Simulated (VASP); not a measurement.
The system is Sb3Pd.

```
Sb Pd
1.0
     0.00000    3.82338    3.82338
     3.82338    0.00000    3.82338
     3.82338    3.82338    0.00000
Sb Pd
3 1
Direct
  0.50000 0.50000 0.50000
  0.25000 0.25000 0.25000
  0.75000 0.75000 0.75000
  0.00000 0.00000 0.00000
```

| Property | Result |
| --- | --- |
| Program | VASP 6.6.1 |
| Task | relaxation of cell and atoms |
| Functional | PBE |
| Potentials or basis | VASP PAW PBE potentials, release 64 (Sb, Pd) |
| Cutoff | 500 eV |
| k mesh | 4 × 4 × 4 |
| Occupations | gaussian, width 0.1 eV |
| Spin | no spin polarisation |

At the start: pressure -7.9 GPa; volume 27.95 Å³/atom.

Task: How do energy, volume and symmetry change on relaxing?

Result: Over 3 steps the energy falls by 116.1 meV/atom and the volume is 23.87 Å³/atom (-14.6 %); space group Fm-3m (No. 225, to 0.1 Å) before and after.

Step by step:
```tsv
step	energy change (eV)	largest force (eV/Å)	pressure (GPa)	volume (Å³)
1	0.0000	0.0000	-7.88	111.78
2	-0.4114	0.0000	3.93	90.98
3	-0.4645	0.0000	0.03	95.50
```

Final structure:
```xyz
4
Lattice="0.0000 3.6279 3.6279 3.6279 0.0000 3.6279 3.6279 3.6279 0.0000" Properties=species:S:1:pos:R:3 pbc="T T T"
Sb    3.6279    3.6279    3.6279
Sb    1.8139    1.8139    1.8139
Sb    5.4418    5.4418    5.4418
Pd    0.0000    0.0000    0.0000
```

Caveat: an odd number of electrons without spin polarisation forces a metal; a magnetic or distorted state may lie lower.

Run time: the PBE cell relaxation behind this (4 atoms in its input) took 59 s on one MPI rank of Intel Xeon (Emerald Rapids). Launch command: `mpirun -np 1 vasp_std > vasp.out`. The host was shared, so the time is rough.
